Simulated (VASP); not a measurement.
# Sb (I4/mmm) in VASP: a series of runs

Runs on Sb. Level: PBEsol. Tasks: single point.

All numbers are computed with VASP 6.6.1; they aren't measurements. Logs are shortened: lines on timing, memory, paths and dates and some standing lists are left out, and cuts for length are marked.

### Step 1. The cell of the first run

The structure is tetragonal, space group I4/mmm (No. 139). Conventional cell: a = 3.292 Å, b = 3.292 Å, c = 4.610 Å, α = 90.00°, β = 90.00°, γ = 90.00°. Sb (site symmetry 4/mmm) has 12 Sb at 3.28 to 3.29 Å within 4.3 Å.

### Step 2. Single point, PBEsol (equal xx and yy strain of +1 %)

File INCAR:

```
ALGO = Normal
EDIFF = 1E-6
ENCUT = 500
GGA = PS
GGA_COMPAT = F
ISIF = 2
ISMEAR = -1
LASPH = T
LCHARG = F
LREAL = F
LWAVE = F
NBANDS = 8
NELM = 120
PREC = Accurate
SIGMA = 0.03
```

File KPOINTS:

```
k-points
0
Gamma
  14 14 14
```

File POSCAR:

```
Sb
1.0
    0.0000000000      2.3280500000      2.3050000000
    2.3280500000      0.0000000000      2.3050000000
    2.3280500000      2.3280500000      0.0000000000
Sb
1
Direct
    0.0000000000      0.0000000000      0.0000000000
```

Potentials or basis: VASP PAW PBE potentials, release 64 (Sb).

Started as:

```
$ cat potpaw_PBE.64/Sb/POTCAR > POTCAR
$ mpirun -np 1 vasp_std > vasp.out
```

OUTCAR:

```text
EDIFF = 1E-6
   ENCUT = 500
   GGA = PS
   ISIF = 2
   ISMEAR = -1
   LASPH = T
   LREAL = F
   NELM = 120
   PREC = Accurate

 ion  position               nearest neighbor table
   1  0.000  0.000  0.000-

  LATTYP: Found a body centered tetragonal cell.
 ALAT       =     3.2923598839
 C/A-ratio  =     1.4002114479

  Lattice vectors:

 A1 = (   0.0000000000,  -2.3280500000,  -2.3050000000)
 A2 = (   0.0000000000,   2.3280500000,  -2.3050000000)
 A3 = (   2.3280500000,   0.0000000000,   2.3050000000)

Analysis of symmetry for initial positions (statically):
=====================================================================
 Subroutine PRICEL returns:
 Original cell was already a primitive cell.

 Routine SETGRP: Setting up the symmetry group for a
 body centered tetragonal supercell.

 Subroutine GETGRP returns: Found 16 space group operations
 (whereof 16 operations were pure point group operations)
 out of a pool of 16 trial point group operations.

The static configuration has the point symmetry D_4h.

Analysis of symmetry for dynamics (positions and initial velocities):
=====================================================================
 Subroutine PRICEL returns:
 Original cell was already a primitive cell.

 Routine SETGRP: Setting up the symmetry group for a
 body centered tetragonal supercell.

 Subroutine GETGRP returns: Found 16 space group operations
 (whereof 16 operations were pure point group operations)
 out of a pool of 16 trial point group operations.

The dynamic configuration has the point symmetry D_4h.

 Subroutine INISYM returns: Found 16 space group operations
 (whereof 16 operations are pure point group operations),
 and found     1 'primitive' translations

----------------------------------------------------------------------------------------

                                     Primitive cell

  volume of cell :      24.9854

  direct lattice vectors                    reciprocal lattice vectors
     0.000000000  2.328050000  2.305000000    -0.214772020  0.214772020  0.216919740
     2.328050000  0.000000000  2.305000000     0.214772020 -0.214772020  0.216919740
     2.328050000  2.328050000  0.000000000     0.214772020  0.214772020 -0.216919740

  length of vectors
     3.276101617  3.276101617  3.292359884     0.373240156  0.373240156  0.373240156

  position of ions in fractional coordinates (direct lattice)
[... 76 lines left out ...]
   NELM   =    120;   NELMIN=  2; NELMDL= -5     # of ELM steps
   EDIFF  = 0.1E-05   stopping-criterion for ELM
   LREAL  =      F    real-space projection
   EDIFFG = 0.1E-04   stopping-criterion for IOM
   NSW    =      0    number of steps for IOM
   IBRION =     -1    ionic relax: 0-MD 1-quasi-New 2-CG
   NFREE  =      0    steps in history (QN), initial steepest desc. (CG)
   ISIF   =      2    stress and relaxation
   ISYM   =      2    0-nonsym 1-usesym 2-fastsym
   POTIM  = 0.5000    time-step for ionic-motion
   TEBEG  =    0.0;   TEEND  =   0.0 temperature during run
   PSTRESS=    0.0 pullay stress
   NELECT =       5.0000    total number of electrons
   NUPDOWN=      -1.0000    fix difference up-down
   EMIN   =  10.00;   EMAX   =-10.00  energy-range for DOS
   EFERMI =   0.00;   METHOD = LEGACY
   ISMEAR =    -1;   SIGMA  =   0.03  broadening in eV -4-tet -1-fermi 0-gaus
   EFERMI_NEDOS =   21; number of points for ismear=-14 and -15
   IALGO  =     38    algorithm
   IMIX   =      4    mixing-type and parameters
     AMIX     =   0.40;   BMIX     =  1.00
     AMIX_MAG =   1.60;   BMIX_MAG =  1.00
  volume/ion in A,a.u.               =      24.99       168.61
  Fermi-wavevector in a.u.,A,eV,Ry     =   0.957568  1.809541 12.475680  0.916937
  Thomas-Fermi vector in A             =   2.086598
   LORBIT       =      0    0 simple, 1 ext, 2 COOP (PROOUT), +10 PAW based schemes
   GGA     = PS    functional components
   LHFCALC =     F    Hartree Fock is set to
   AEXX    =    0.0000 exact exchange contribution
   IVDW    =     0    specifies the selected vdW correction
   LEPSILON=     F    determine dielectric tensor
   LRPA    =     F    only Hartree local field effects (RPA)
 non-spin polarized calculation
  energy-cutoff  :      500.00
  volume of cell :       24.99
 maximum number of plane-waves:       647
   NGX = 11   NGY = 11   NGZ = 13

 number of electron       5.0000000 magnetization

 Free energy of the ion-electron system (eV)
  ---------------------------------------------------
  ext. energy  EPLUGINS =         0.00000000
  ---------------------------------------------------
  free energy    TOTEN  =        -4.27974916 eV

  energy without entropy =       -4.27697271  energy(sigma->0) =       -4.27836094

 E-fermi :   9.4223     XC(G=0): -10.6613

 val. band max:        9.4154979979   @ k =  -0.4286   0.0714   0.4286
 cond. band min:       9.4230934173   @ k =   0.4286   0.3571   0.0000
 fundamental gap:      0.0075954193
 Fermi energy:         9.4222840987

 k-point     1 :       0.0000    0.0000    0.0000
  band No.  band energies     occupation
      1      -4.1665      2.00000
      2      15.2578      0.00000
      3      15.2687      0.00000
      4      15.2687      0.00000
      5      19.6078      0.00000
      6      19.6078      0.00000
      7      19.6268      0.00000
      8      19.6711      0.00000
[... 243 lines left out ...]
 k-point    24 :       0.2857    0.1429    0.0000
  band No.  band energies     occupation
      1      -2.5722      2.00000
      2       9.1578      1.99970
      3      12.3659      0.00000
      4      12.9023      0.00000
      5      16.7696      0.00000
      6      18.4511      0.00000
      7      22.0191      0.00000
      8      22.1976      0.00000

 [... further k-points ...]

------------------------ aborting loop because EDIFF is reached ----------------------------------------

  FORCE on cell =-STRESS in cart. coord.  units (eV):
  Direction    XX          YY          ZZ          XY          YZ          ZX
  --------------------------------------------------------------------------------------
  -------------------------------------------------------------------------------------
  Total        0.5916058      0.5916058      0.3973274      0.0000000      0.0000000     -0.0000000
  in kB       37.9365195     37.9365195     25.4784852      0.0000000      0.0000000     -0.0000000
  external PRESSURE =      33.7838414 kB  Pullay stress =       0.0000000 kB

 VOLUME and BASIS-vectors are now :
 -----------------------------------------------------------------------------
  energy-cutoff  :      500.00
  volume of cell :       24.99
      direct lattice vectors                 reciprocal lattice vectors
     0.000000000  2.328050000  2.305000000    -0.214772020  0.214772020  0.216919740
     2.328050000  0.000000000  2.305000000     0.214772020 -0.214772020  0.216919740
     2.328050000  2.328050000  0.000000000     0.214772020  0.214772020 -0.216919740

 POSITION                                       TOTAL-FORCE (eV/Angst)
 -----------------------------------------------------------------------------------
      0.00000      0.00000      0.00000         0.000000     -0.000000      0.000000
 -----------------------------------------------------------------------------------
    total drift:                                0.000000     -0.000000      0.000000

  FREE ENERGIE OF THE ION-ELECTRON SYSTEM (eV)
  ---------------------------------------------------
  free  energy   TOTEN  =        -4.2797491600 eV

  energy  without entropy=       -4.2769727105  energy(sigma->0) =       -4.27836094
```

Run time: 20 s. Hardware: 1 thread of Intel Xeon (Emerald Rapids), shared host; peak memory 0.17 GiB.

What came out:

* Free energy: -4.2797 eV
* Pressure: 3.4 GPa
* Band gap on the k mesh: zero (an odd number of electrons rules out a gap without spin polarisation)

Stress tensor (GPa, compression positive):
```
3.79 0.00 0.00
0.00 3.79 0.00
0.00 0.00 2.55
```

Caveat: the cell differs from its parent crystal (equal xx and yy strain of +1 %); the cell stands under pressure; the PAW data sets were made with another functional, which shifts forces and pressure a little; spin-orbit coupling is left out, which moves the levels of the heavy elements; an odd number of electrons without spin polarisation forces a metal; a magnetic or distorted state may lie lower.

### Step 3. Single point, PBEsol (equal xx and yy strain of +2 %)

File INCAR:

```
SYSTEM = Sb
  PREC = Accurate
  ENCUT = 500
  EDIFF = 1E-6
  ISMEAR = -1
  SIGMA = 0.03
  LREAL = .False.
  LASPH = .True.
  NELM = 120
  ALGO = Normal
  ISIF = 2
  LWAVE = .False.
  LCHARG = .False.
  GGA = PS
  NBANDS = 8
  GGA_COMPAT = .False.
```

File KPOINTS:

```
regular mesh
0
Gamma
  14 14 14
  0 0 0
```

File POSCAR:

```
Sb
1.0
    0.0000000000      2.3511000000      2.3050000000
    2.3511000000      0.0000000000      2.3050000000
    2.3511000000      2.3511000000      0.0000000000
Sb
1
Direct
    0.0000000000      0.0000000000      0.0000000000
```

Potentials or basis: VASP PAW PBE potentials, release 64 (Sb).

Started as:

```
$ cat potpaw_PBE.64/Sb/POTCAR > POTCAR
$ mpirun -np 1 vasp_std > vasp.out
```

OUTCAR:

```text
SYSTEM = Sb
   PREC = Accurate
   ENCUT = 500
   EDIFF = 1E-6
   ISMEAR = -1
   LREAL = .False.
   LASPH = .True.
   NELM = 120
   ISIF = 2
   GGA = PS

 ion  position               nearest neighbor table
   1  0.000  0.000  0.000-

  LATTYP: Found a body centered tetragonal cell.
 ALAT       =     3.3249575065
 C/A-ratio  =     1.3864838847

  Lattice vectors:

 A1 = (   0.0000000000,  -2.3511000000,  -2.3050000000)
 A2 = (   0.0000000000,   2.3511000000,  -2.3050000000)
 A3 = (   2.3511000000,   0.0000000000,   2.3050000000)

Analysis of symmetry for initial positions (statically):
=====================================================================
 Subroutine PRICEL returns:
 Original cell was already a primitive cell.

 Routine SETGRP: Setting up the symmetry group for a
 body centered tetragonal supercell.

 Subroutine GETGRP returns: Found 16 space group operations
 (whereof 16 operations were pure point group operations)
 out of a pool of 16 trial point group operations.

The static configuration has the point symmetry D_4h.

Analysis of symmetry for dynamics (positions and initial velocities):
=====================================================================
[... 160 lines left out ...]
 Fermi energy:         9.1530590669

 k-point     1 :       0.0000    0.0000    0.0000
  band No.  band energies     occupation
      1      -4.2716      2.00000
      2      14.8267      0.00000
      3      14.8480      0.00000
      4      14.8480      0.00000
      5      19.2503      0.00000
      6      19.2503      0.00000
      7      19.3638      0.00000
      8      19.3757      0.00000
[... 243 lines left out ...]
 k-point    24 :       0.2857    0.1429    0.0000
  band No.  band energies     occupation
      1      -2.6928      2.00000
      2       8.8355      1.99995
      3      11.9771      0.00000
      4      12.5805      0.00000
      5      16.5014      0.00000
      6      18.1140      0.00000
      7      21.6394      0.00000
      8      21.7111      0.00000

 [... further k-points ...]

------------------------ aborting loop because EDIFF is reached ----------------------------------------

  FORCE on cell =-STRESS in cart. coord.  units (eV):
  Direction    XX          YY          ZZ          XY          YZ          ZX
  --------------------------------------------------------------------------------------
  -------------------------------------------------------------------------------------
  Total        0.3937334      0.3937334      0.1050284      0.0000000     -0.0000000     -0.0000000
  in kB       24.7553837     24.7553837      6.6034996      0.0000000     -0.0000000     -0.0000000
  external PRESSURE =      18.7047557 kB  Pullay stress =       0.0000000 kB

 VOLUME and BASIS-vectors are now :
 -----------------------------------------------------------------------------
  energy-cutoff  :      500.00
  volume of cell :       25.48
      direct lattice vectors                 reciprocal lattice vectors
     0.000000000  2.351100000  2.305000000    -0.212666411  0.212666411  0.216919740
     2.351100000  0.000000000  2.305000000     0.212666411 -0.212666411  0.216919740
     2.351100000  2.351100000  0.000000000     0.212666411  0.212666411 -0.216919740

 POSITION                                       TOTAL-FORCE (eV/Angst)
 -----------------------------------------------------------------------------------
      0.00000      0.00000      0.00000         0.000000      0.000000     -0.000000
 -----------------------------------------------------------------------------------
    total drift:                                0.000000     -0.000000     -0.000000

  FREE ENERGIE OF THE ION-ELECTRON SYSTEM (eV)
  ---------------------------------------------------
  free  energy   TOTEN  =        -4.2894671284 eV

  energy  without entropy=       -4.2868912961  energy(sigma->0) =       -4.28817921
```

Run time: 16 s. Hardware: 1 thread of Intel Xeon 8481C, shared host; peak memory 0.17 GiB.

What came out:

| Item | Value |
| --- | --- |
| Free energy | -4.2895 eV |
| Pressure | 1.9 GPa |
| Band gap on the k mesh | zero (an odd number of electrons rules out a gap without spin polarisation) |

Caveat: the cell differs from its parent crystal (equal xx and yy strain of +2 %); the PAW data sets were made with another functional, which shifts forces and pressure a little; spin-orbit coupling is left out, which moves the levels of the heavy elements; an odd number of electrons without spin polarisation forces a metal; a magnetic or distorted state may lie lower.
